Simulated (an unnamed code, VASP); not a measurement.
Two plane-wave programs on AgCl

The input POSCAR:

```
AgCl
1.0
    0.0000000000      2.6622240000      2.6622240000
    2.6622240000      0.0000000000      2.6622240000
    2.6622240000      2.6622240000      0.0000000000
Ag Cl
1 1
Direct
    0.5000000000      0.5000000000      0.5000000000
    0.0000000000      0.0000000000      0.0000000000
```

Contents of INCAR.step1:

```
SYSTEM = AgCl
ALGO = Normal
EDIFF = 1E-5
ENCUT = 550
GGA = PE
GGA_COMPAT = .False.
ISMEAR = 0
LASPH = .True.
LCHARG = .False.
LREAL = .False.
LWAVE = .True.
NBANDS = 16
NELM = 120
PREC = Accurate
SIGMA = 0.05
```

INCAR.step2

```
SYSTEM = AgCl
ALGO = Normal
EDIFF = 1E-6
ENCUT = 550
GGA_COMPAT = .False.
ISIF = 2
ISMEAR = 0
ISTART = 1
LASPH = .True.
LCHARG = .False.
LMIXTAU = .True.
LREAL = .False.
LWAVE = .False.
METAGGA = R2SCAN
NBANDS = 16
NELM = 120
PREC = Accurate
SIGMA = 0.05
```

The input KPOINTS:

```
k-points
0
Gamma
  8 8 8
  0 0 0
```

Input for the unnamed code:

```yaml
crystal:
  lattice:
    - [0.0, 2.662224, 2.662224]
    - [2.662224, 0.0, 2.662224]
    - [2.662224, 2.662224, 0.0]
  atoms:
    - { symbol: Ag, position: [0.5, 0.5, 0.5] }
    - { symbol: Cl, position: [0.0, 0.0, 0.0] }
basis:
  ecutwfc: 500
kpoints:
  mp_grid: { grid: [8, 8, 8] }
hamiltonian:
  xc: r2scan
scf:
  occupations: { method: gaussian, width: 0.05 }
output:
  forces: true
  stress: true
  eigenvalues: true
```

Change from the starting cell: strain -0.040 along x and y, -0.040 along z, atoms carried along.

Alike in both runs: task single point; functional r2SCAN; k mesh 8 × 8 × 8; occupations gaussian, width 0.05 eV; no spin polarisation.

```csv
,VASP,unnamed code
version,VASP 6.6.1,unnamed code
potentials or method,"VASP PAW PBE potentials, release 64 (Ag, Cl)","scalar-relativistic, plane waves, PAW"
plane-wave cutoff (eV),550,500
valence electrons in the cell,18,26
```

The unnamed code gave:

* gap on the k mesh at the Fermi level (eV): 1.51
* least direct gap on the mesh (eV): 4.24
* pressure (GPa): 8.4

Which values does VASP return?

gap on the k mesh at the Fermi level (eV): 1.46; least direct gap on the mesh (eV): 4.20; pressure (GPa): 8.4.

VASP's potentials were made for PBE, not for r2SCAN. VASP's potentials hold 18 valence electrons a cell and the unnamed code's 26, so a difference there can come from the potentials and not from the codes.

Time and hardware:

|  | unnamed code | VASP |
| --- | --- | --- |
| wall time | 3.3 s | not given |
| run on | 1 thread | 1 core |
| processor | Arm Neoverse V1 | Intel Xeon 6975P-C (Granite Rapids) |
| launch command | `dft run input.yaml --threads 1 --pin off --max-ram 2560MiB --backend cpu --events-out ev --progress --plain --runs-dir out` | `mpirun -np 1 vasp_std > vasp.out` |

Each time is that of a single run on a host shared with other jobs, which can slow it. A time includes anything else that the run computed. The unnamed code was a development build.
